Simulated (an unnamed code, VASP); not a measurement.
# Ba3Si: VASP beside the unnamed code

Contents of INCAR:

```
SYSTEM = Ba3Si
ALGO = Normal
EDIFF = 1E-7
EDIFFG = -0.04
ENCUT = 600
GGA = PE
IBRION = 2
ISIF = 3
ISMEAR = 0
LASPH = .True.
LCHARG = .False.
LREAL = .False.
LWAVE = .False.
NELM = 100
NSW = 90
PREC = Accurate
SIGMA = 0.1
```

KPOINTS

```
k-points
0
Gamma
  4 4 4
  0 0 0
```

Contents of POSCAR:

```
Ba3Si
1.0
    4.9996556270      0.0000000000      0.0000000000
    0.0000000000      4.9996556270      0.0000000000
    0.0000000000      0.0000000000      4.9996556270
Ba Si
3 1
Direct
    0.0000000000      0.5000000000      0.5000000000
    0.5000000000      0.0000000000      0.5000000000
    0.5000000000      0.5000000000      0.0000000000
    0.0000000000      0.0000000000      0.0000000000
```

Input for the unnamed code:

```yaml
crystal:
  lattice:
    - [4.999655627, 0.0, 0.0]
    - [0.0, 4.999655627, 0.0]
    - [0.0, 0.0, 4.999655627]
  atoms:
    - { symbol: Ba, position: [0.0, 0.5, 0.5] }
    - { symbol: Ba, position: [0.5, 0.0, 0.5] }
    - { symbol: Ba, position: [0.5, 0.5, 0.0] }
    - { symbol: Si, position: [0.0, 0.0, 0.0] }
basis:
  ecutwfc: 420
kpoints:
  mp_grid: { grid: [4, 4, 4] }
hamiltonian:
  xc: pbe
scf:
  occupations: { method: gaussian, width: 0.1 }
  lower_state_search: "off"
output:
  forces: true
  stress: true
  eigenvalues: true
relax:
  adjacent_minimum: "off"
  f_tol: 0.04
  max_steps: 70
  cell: { stress_tol: 0.4 }
```

Alike in both runs: task relaxation of cell and atoms; functional PBE; k mesh 4 × 4 × 4; occupations gaussian, width 0.1 eV; no spin polarisation.

|  | VASP | unnamed code |
| --- | --- | --- |
| version | VASP 6.6.1 | unnamed code |
| potentials or method | VASP PAW PBE potentials, release 64 (Ba_sv, Si), cutoff 600 eV | scalar-relativistic, plane waves, PAW |
| valence electrons in the cell | 34 | 34 |

VASP gave:

| Property | Result |
| --- | --- |
| gap on the k mesh at the Fermi level, each at its own relaxed structure (eV) | none |
| relaxed volume (Å³/atom) | 40.09 |
| relaxed cell length with the largest relative difference (Å) | 5.433 |

Task: Which values does the unnamed code return?

Result: gap on the k mesh at the Fermi level, each at its own relaxed structure (eV): none; relaxed volume (Å³/atom): 39.10; relaxed cell length with the largest relative difference (Å): 5.388.

A gap of «none» marks a metal or a gap that the smearing closes.

Spin-orbit coupling is off throughout. Noted on VASP's run: the volume moved by over 15 %.

Time and hardware:

- unnamed code: 14 s of wall time on 1 thread of an Arm Neoverse V1, started by `dft run input.yaml --threads 1 --pin off --max-ram 2560MiB --backend cpu --events-out ev --progress --plain --runs-dir out`.

Each time is that of a single run on a shared host, so it is rough. The unnamed code's time covers its whole relaxation, of 5 steps. The unnamed code was a development build. These times show the scale of the cost.
